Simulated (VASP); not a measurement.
Here is a VASP 6.6.1 calculation.

The input INCAR:

```
SYSTEM = Mg
ALGO = Normal ; EDIFF = 1E-8
ENCUT = 600 ; GGA_COMPAT = .False.
IBRION = 8 ; ISIF = 2
ISMEAR = -1 ; LASPH = .True.
LCHARG = .True. ; LREAL = .False.
LWAVE = .False. ; NELM = 120
NSW = 1 ; PREC = Accurate
SIGMA = 0.15
```

The input KPOINTS:

```
k-points
0
Gamma
  12 12 8
  0 0 0
```

File POSCAR:

```
Mg
1.0
    3.2093000009      0.0000000000      0.0000000000
   -1.6046500005      2.7793353292      0.0000000000
    0.0000000000      0.0000000000      5.2103000000
Mg
2
Direct
    0.3333333333      0.6666666667      0.2500000000
    0.6666666667      0.3333333333      0.7500000000
```

Potentials or basis: VASP PAW LDA potentials, release 64 (Mg).

The run is started by

```console
$ cat potpaw_LDA.64/Mg/POTCAR > POTCAR
$ mpirun -np 1 vasp_std > vasp.out
```

What does it give for the highest phonon frequency at Γ?

226 cm⁻¹.

Phonon frequencies in cm⁻¹ (negative: imaginary):
```tsv
q point	frequencies
(0.000, 0.000, 0.000)	0 0 0 118 118 226
```

Caveat: the cell stands under pressure or tension, which shifts response properties.

Cost: the LDA phonon run behind this needed 4.2 min of wall time on one MPI rank of Intel Xeon (Emerald Rapids). The host was shared with other jobs.
